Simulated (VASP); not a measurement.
# Li8Nb8CuO24 (a cell with a defect) in VASP: further runs

Li8Nb8CuO24 (a cell with a defect) is run at these levels: PBE; tasks: single point.

Everything below comes from runs of VASP 6.6.1. Logs are shortened: lines on timing, memory, paths and dates and some standing lists are left out, and cuts for length are marked.

### Step 1. The cell of the first run

The cell holds a defect, 41 atoms: a = 5.550 Å, b = 11.101 Å, c = 11.101 Å, α = 55.75°, β = 55.75°, γ = 55.75°.

### Step 2. Single point, PBE

INCAR reads:

```
SYSTEM = Li8Nb8CuO24
PREC = Accurate
ENCUT = 650
EDIFF = 1E-6
ISMEAR = -1
SIGMA = 0.01
LREAL = Auto
LASPH = .TRUE.
NELM = 120
ALGO = Normal
ISIF = 2
LWAVE = .FALSE.
LCHARG = .FALSE.
GGA = PE
NELECT = 282.0
NBANDS = 168
GGA_COMPAT = .FALSE.
ISYM = -1
```

KPOINTS reads:

```
explicit points
1
Reciprocal
  0.25000000   0.25000000   0.25000000 1
```

POSCAR reads:

```
Li8Nb8CuO24
1.0
    2.5949501400      1.4981951600      4.6722232500
   -5.1899002700      2.9963903200      9.3444465000
    0.0000000000     -5.9927806400      9.3444465000
Li Nb O Cu
8 8 24 1
Direct
    0.5826811234      0.4418690810      0.3196119449
    0.2435092817      0.1020467479      0.1038276474
    0.7352420288      0.3532270969      0.8587431465
    0.2290868669      0.1208464450      0.6076324451
    0.7366392488      0.8634106416      0.3556266738
    0.2220898779      0.6063301790      0.1158602160
    0.7132407071      0.8575440454      0.8733983048
    0.2278915446      0.6053311301      0.6042449349
    0.9823767083      0.5074472417      0.5038822900
    0.5569691675      0.2435199432      0.2452453043
    1.0318771255      0.5003991515      0.9910191688
    0.4991018655      0.2507534612      0.7506497423
    1.0119866599      0.9774210796      0.5256794411
    0.5055989991      0.7589805177      0.2457359844
    1.0097626991      0.9996103176      0.9974024793
    0.5132168752      0.7467315364      0.7548479508
    0.2878358201      0.3359429875      0.4361338593
    0.6694383557      0.4442095291      0.1330114492
    0.9084307667      0.1248111739      0.3232630540
    0.4115291300      0.0691991281      0.3939073846
    0.7929559954      0.1953172929      0.0658293210
    0.1819991695      0.4074842792      0.1768947152
    0.2914472736      0.3174699046      0.9443832477
    0.6373288988      0.4449204407      0.6411989031
    0.8980941815      0.1384725302      0.8202342786
    0.3964089936      0.0692750447      0.8887090032
    0.7907992966      0.1905986038      0.5743625033
    0.1438536303      0.3891880177      0.6948383850
    0.2874166937      0.8169565442      0.4509143823
    0.6454716798      0.9473644136      0.1414380329
    0.8883159043      0.6440498481      0.3208789766
    0.3570491945      0.5916731917      0.3951121093
    0.7775161635      0.6926876222      0.0745247433
    0.1481639673      0.8974816211      0.1902880898
    0.2857902409      0.8171365932      0.9476318382
    0.6344933120      0.9458007386      0.6441654082
    0.9036187925      0.6410172718      0.8165740653
    0.4087830768      0.5672985123      0.8849644124
    0.7694083072      0.6993254216      0.5727921531
    0.1364989585      0.8835873048      0.7051957647
    1.0253995485      0.2498434718      0.3396550489
```

Potentials or basis: VASP PAW PBE potentials, release 64 (Li_sv, Nb_sv, O, Cu).

On the command line:

```bash
cat potpaw_PBE.64/Li_sv/POTCAR potpaw_PBE.64/Nb_sv/POTCAR potpaw_PBE.64/O/POTCAR potpaw_PBE.64/Cu/POTCAR > POTCAR
mpirun -np 1 vasp_std > vasp.out
```

OUTCAR:

```text
SYSTEM = Li8Nb8CuO24
   PREC = Accurate
   ENCUT = 650
   EDIFF = 1E-6
   ISMEAR = -1
   LREAL = Auto
   LASPH = .TRUE.
   NELM = 120
   ISIF = 2
   GGA = PE
   NELECT = 282.0
   ISYM = -1

 ion  position               nearest neighbor table
   1  0.583  0.442  0.320-  32 1.75  18 1.83  17 1.95  41 2.19   9 2.66
   2  0.244  0.102  0.104-  30 2.01  23 2.08  19 2.13  34 2.16  26 2.21
   3  0.735  0.353  0.859-  21 2.03  28 2.04  38 2.09  25 2.23  23 2.27
   4  0.229  0.121  0.608-  25 2.05  36 2.05  17 2.12  20 2.27  27 2.29
   5  0.737  0.863  0.356-  34 2.05  20 2.06  39 2.08  30 2.26  31 2.27
   6  0.222  0.606  0.116-  22 2.02  31 2.06  35 2.09  18 2.13
   7  0.713  0.858  0.873-  33 2.01  26 2.03  40 2.08  35 2.26
   8  0.228  0.605  0.604-  24 2.04  29 2.07  32 2.08  37 2.10  28 2.24
   9  0.982  0.507  0.504-  24 1.87  31 1.88  17 1.90  39 2.12  28 2.17  32 2.18   1 2.66
  10  0.557  0.244  0.245-  21 1.86  20 1.95  19 2.00  22 2.04  18 2.11  17 2.22  41 2.49
  11  0.032  0.500  0.991-  23 1.88  37 1.90  18 1.91  38 2.08  22 2.14  33 2.18
  12  0.499  0.251  0.751-  28 1.88  26 1.89  27 1.89  23 2.13  24 2.14  25 2.19
  13  0.012  0.977  0.526-  29 1.84  36 1.86  40 1.98  19 2.08  27 2.20  20 2.30  41 2.54
  14  0.506  0.759  0.246-  33 1.88  34 1.89  32 1.90  30 2.10  31 2.14  29 2.18
  15  0.010  1.000  0.997-  25 1.87  35 1.89  30 1.90  26 2.14  34 2.14  21 2.15
  16  0.513  0.747  0.755-  39 1.87  38 1.87  40 1.94  37 2.11  35 2.12  36 2.13
  17  0.288  0.336  0.436-   9 1.90   1 1.95   4 2.12  10 2.22
  18  0.669  0.444  0.133-   1 1.83  11 1.91  10 2.11   6 2.13
  19  0.908  0.125  0.323-  41 1.95  10 2.00  13 2.08   2 2.13
  20  0.412  0.069  0.394-  10 1.95  41 2.06   5 2.06   4 2.27  13 2.30
  21  0.793  0.195  0.066-  10 1.86   3 2.03  15 2.15
  22  0.182  0.407  0.177-  41 1.86   6 2.02  10 2.04  11 2.14
  23  0.291  0.317  0.944-  11 1.88   2 2.08  12 2.13   3 2.27
  24  0.637  0.445  0.641-   9 1.87   8 2.04  12 2.14
  25  0.898  0.138  0.820-  15 1.87   4 2.05  12 2.19   3 2.23
  26  0.396  0.069  0.889-  12 1.89   7 2.03  15 2.14   2 2.21
  27  0.791  0.191  0.574-  12 1.89  41 2.03  13 2.20   4 2.29
  28  0.144  0.389  0.695-  12 1.88   3 2.04   9 2.17   8 2.24
  29  0.287  0.817  0.451-  13 1.84   8 2.07  14 2.18
  30  0.645  0.947  0.141-  15 1.90   2 2.01  14 2.10   5 2.26
  31  0.888  0.644  0.321-   9 1.88   6 2.06  14 2.14   5 2.27
  32  0.357  0.592  0.395-   1 1.75  14 1.90   8 2.08   9 2.18
  33  0.778  0.693  0.075-  14 1.88   7 2.01  11 2.18
  34  0.148  0.897  0.190-  14 1.89   5 2.05  15 2.14   2 2.16
  35  0.286  0.817  0.948-  15 1.89   6 2.09  16 2.12   7 2.26
  36  0.634  0.946  0.644-  13 1.86   4 2.05  16 2.13
  37  0.904  0.641  0.817-  11 1.90   8 2.10  16 2.11
  38  0.409  0.567  0.885-  16 1.87  11 2.08   3 2.09
  39  0.769  0.699  0.573-  16 1.87   5 2.08   9 2.12
  40  0.136  0.884  0.705-  16 1.94  13 1.98   7 2.08
  41  0.025  0.250  0.340-  22 1.86  19 1.95  27 2.03  20 2.06   1 2.19  10 2.49  13 2.54

IMPORTANT INFORMATION: All symmetrisations will be switched off!
NOSYMM: (Re-)initialisation of all symmetry stuff for point group C_1.

----------------------------------------------------------------------------------------

                                     Primitive cell

  volume of cell :     435.9455

  direct lattice vectors                    reciprocal lattice vectors
     2.594950140  1.498195160  4.672223250     0.192681930  0.111244964  0.071343623
    -5.189900270  2.996390320  9.344446500    -0.096340965  0.055622482  0.035671811
     0.000000000 -5.992780640  9.344446500     0.000000000 -0.111244964  0.035671811

  length of vectors
     5.550497731 11.100995458 11.100995459     0.233648626  0.116824313  0.116824313

  position of ions in fractional coordinates (direct lattice)
     0.582681123  0.441869081  0.319611945
     0.243509282  0.102046748  0.103827647
     0.735242029  0.353227097  0.858743146
     0.229086867  0.120846445  0.607632445
     0.736639249  0.863410642  0.355626674
     0.222089878  0.606330179  0.115860216
[... 33 lines left out ...]
     0.136498958  0.883587305  0.705195765
     0.025399548  0.249843472  0.339655049

  ion indices of the primitive-cell ions
   primitive index   ion index
                 1           1
                 2           2
                 3           3
                 4           4
                 5           5
                 6           6
[... 33 lines left out ...]
                40          40
                41          41

----------------------------------------------------------------------------------------

 KPOINTS: explicit points

Read explicit list of k-points.

 Found      1 k-points:

 Following reciprocal coordinates:
            Coordinates               Weight
  0.250000  0.250000  0.250000      1.000000
   k-points           NKPTS =      1   k-points in BZ     NKDIM =      1   number of bands    NBANDS=    168
   number of dos      NEDOS =    301   number of ions     NIONS =     41
   total plane-waves  NPLWV = 442368
   dimension x,y,z NGX =    48 NGY =   96 NGZ =   96
   dimension x,y,z NGXF=    96 NGYF=  192 NGZF=  192
   ions per type =               8   8  24   1
   NGX,Y,Z   is equivalent  to a cutoff of  14.38, 14.38, 14.38 a.u.
   NGXF,Y,Z  is equivalent  to a cutoff of  28.75, 28.75, 28.75 a.u.
 SYSTEM =  Li8Nb8CuO24
   PREC   = accura    normal or accurate (medium, high low for compatibility)
   ISTART =      0    job   : 0-new  1-cont  2-samecut
   ICHARG =      2    charge: 1-file 2-atom 10-const
   ISPIN  =      1    spin polarized calculation?
   LNONCOLLINEAR =      F non collinear calculations
   LSORBIT =      F    spin-orbit coupling
   LASPH  =      T    aspherical Exc in radial PAW
   ENCUT  =  650.0 eV  47.77 Ry    6.91 a.u.  11.54 23.08 23.08*2*pi/ulx,y,z
   NELM   =    120;   NELMIN=  2; NELMDL= -5     # of ELM steps
   EDIFF  = 0.1E-05   stopping-criterion for ELM
   LREAL  =      T    real-space projection
   EDIFFG = 0.1E-04   stopping-criterion for IOM
   NSW    =      0    number of steps for IOM
   IBRION =     -1    ionic relax: 0-MD 1-quasi-New 2-CG
   NFREE  =      0    steps in history (QN), initial steepest desc. (CG)
   ISIF   =      2    stress and relaxation
   ISYM   =     -1    0-nonsym 1-usesym 2-fastsym
   POTIM  = 0.5000    time-step for ionic-motion
   TEBEG  =    0.0;   TEEND  =   0.0 temperature during run
   PSTRESS=    0.0 pullay stress
   NELECT =     282.0000    total number of electrons
   NUPDOWN=      -1.0000    fix difference up-down
   EMIN   =  10.00;   EMAX   =-10.00  energy-range for DOS
   EFERMI =   0.00;   METHOD = LEGACY
   ISMEAR =    -1;   SIGMA  =   0.01  broadening in eV -4-tet -1-fermi 0-gaus
   EFERMI_NEDOS =   21; number of points for ismear=-14 and -15
   IALGO  =     38    algorithm
   IMIX   =      4    mixing-type and parameters
     AMIX     =   0.40;   BMIX     =  1.00
     AMIX_MAG =   1.60;   BMIX_MAG =  1.00
  volume/ion in A,a.u.               =      10.63        71.75
  Fermi-wavevector in a.u.,A,eV,Ry     =   1.415839  2.675547 27.274229  2.004599
  Thomas-Fermi vector in A             =   2.537236
   LORBIT       =      0    0 simple, 1 ext, 2 COOP (PROOUT), +10 PAW based schemes
   GGA     = PE    functional components
   LHFCALC =     F    Hartree Fock is set to
   AEXX    =    0.0000 exact exchange contribution
   IVDW    =     0    specifies the selected vdW correction
   LEPSILON=     F    determine dielectric tensor
   LRPA    =     F    only Hartree local field effects (RPA)
 non-spin polarized calculation
  energy-cutoff  :      650.00
  volume of cell :      435.95
 maximum number of plane-waves:     16398
 NGX is ok and might be reduce to    48
   NGX = 23   NGY = 47   NGZ = 47

 number of electron     281.9999997 magnetization

 Free energy of the ion-electron system (eV)
  ---------------------------------------------------
  ext. energy  EPLUGINS =         0.00000000
  ---------------------------------------------------
  free energy    TOTEN  =      -326.92604694 eV

  energy without entropy =     -326.92604694  energy(sigma->0) =     -326.92604694

 E-fermi :   5.3363     XC(G=0): -10.8157

 val. band max:        5.0443964579   @ k =   0.2500   0.2500   0.2500
 cond. band min:       7.1314116018   @ k =   0.2500   0.2500   0.2500
 fundamental gap:      2.0870151439
 Fermi energy:         5.3362925317

 k-point     1 :       0.2500    0.2500    0.2500
  band No.  band energies     occupation
      1     -50.7377      2.00000
      2     -50.6843      2.00000
      3     -50.6573      2.00000
      4     -50.5910      2.00000
      5     -50.5653      2.00000
      6     -50.5598      2.00000
[... 145 lines left out ...]
    152       8.1078      0.00000
    153       8.1756      0.00000
 [bands above 153 left out]

------------------------ aborting loop because EDIFF is reached ----------------------------------------

  FORCE on cell =-STRESS in cart. coord.  units (eV):
  Direction    XX          YY          ZZ          XY          YZ          ZX
  --------------------------------------------------------------------------------------
  -------------------------------------------------------------------------------------
  Total        0.9768784     -0.0681615     -2.3451431      0.7860049      3.0008718     -1.2350033
  in kB        3.5902017     -0.2505055     -8.6188176      2.8887079     11.0287373     -4.5388566
  external PRESSURE =      -1.7597071 kB  Pullay stress =       0.0000000 kB

 VOLUME and BASIS-vectors are now :
 -----------------------------------------------------------------------------
  energy-cutoff  :      650.00
  volume of cell :      435.95
      direct lattice vectors                 reciprocal lattice vectors
     2.594950140  1.498195160  4.672223250     0.192681930  0.111244964  0.071343623
    -5.189900270  2.996390320  9.344446500    -0.096340965  0.055622482  0.035671811
     0.000000000 -5.992780640  9.344446500     0.000000000 -0.111244964  0.035671811

 POSITION                                       TOTAL-FORCE (eV/Angst)
 -----------------------------------------------------------------------------------
     -0.78123      0.28162      9.83803         0.033065     -0.004790     -0.008624
      0.10228      0.04838      3.06151        -0.006362     -0.001456     -0.000720
      0.07470     -2.98632     14.76041        -0.007707      0.001445     -0.006593
     -0.03271     -2.93609      7.87758         0.000372      0.004470      0.000360
     -2.56947      1.55955     14.83297        -0.003232      0.000341     -0.005745
     -2.57048      1.45521      7.78612        -0.000050     -0.000123      0.002744
[... 33 lines left out ...]
     -4.23152     -1.37401     15.48405         0.027847      0.000034      0.010897
     -1.23075     -1.24880      5.62721        -0.035483     -0.039580      0.015228
 -----------------------------------------------------------------------------------
    total drift:                               -0.010704      0.004085      0.009487

  FREE ENERGIE OF THE ION-ELECTRON SYSTEM (eV)
  ---------------------------------------------------
  free  energy   TOTEN  =      -326.9260469363 eV

  energy  without entropy=     -326.9260469363  energy(sigma->0) =     -326.92604694
```

Wall time 5 min (1 thread of Intel Xeon 6975P-C (Granite Rapids), shared host); peak memory 0.9 GiB.

What came out:

```yaml
Free_energy: -326.9260 eV
Largest_force: 0.075 eV/Å
```

Forces in eV/Å, atoms in the order of the input:
```
Li   0.033 -0.005 -0.009
Li  -0.006 -0.001 -0.001
Li  -0.008  0.001 -0.007
Li   0.000  0.004  0.000
Li  -0.003  0.000 -0.006
Li   0.000  0.000  0.003
Li   0.000  0.001 -0.008
Li   0.001  0.000  0.006
Nb  -0.002 -0.010  0.005
Nb   0.005  0.002  0.029
Nb   0.001  0.018  0.017
Nb   0.012  0.020  0.039
Nb  -0.019  0.011  0.008
Nb  -0.005 -0.015  0.049
Nb  -0.005 -0.012  0.021
Nb  -0.018 -0.023  0.040
O    0.004  0.001 -0.023
O    0.014  0.009 -0.025
O    0.003 -0.021 -0.045
O    0.012  0.006  0.005
O    0.010 -0.004 -0.008
O   -0.001  0.072  0.023
O    0.001  0.008 -0.020
O    0.011 -0.005 -0.023
O   -0.013 -0.003 -0.020
O   -0.012  0.007  0.004
O   -0.008 -0.040  0.002
O    0.005  0.007  0.002
O    0.012  0.012 -0.028
O    0.013 -0.001 -0.021
O   -0.008  0.000 -0.020
O   -0.048 -0.002  0.037
O    0.005 -0.010 -0.002
O    0.017  0.007  0.004
O    0.000  0.014 -0.020
O    0.014 -0.014 -0.022
O   -0.007 -0.004 -0.022
O   -0.016  0.018  0.004
O    0.012 -0.006  0.003
O    0.028  0.000  0.011
Cu  -0.035 -0.040  0.015
```

Caveat: the cell carries a net charge on a neutralising background, which shifts energy and pressure; the cell is charged against a uniform background, so pressure and absolute levels hang on convention.

(Part 1 of 2 ends here.)
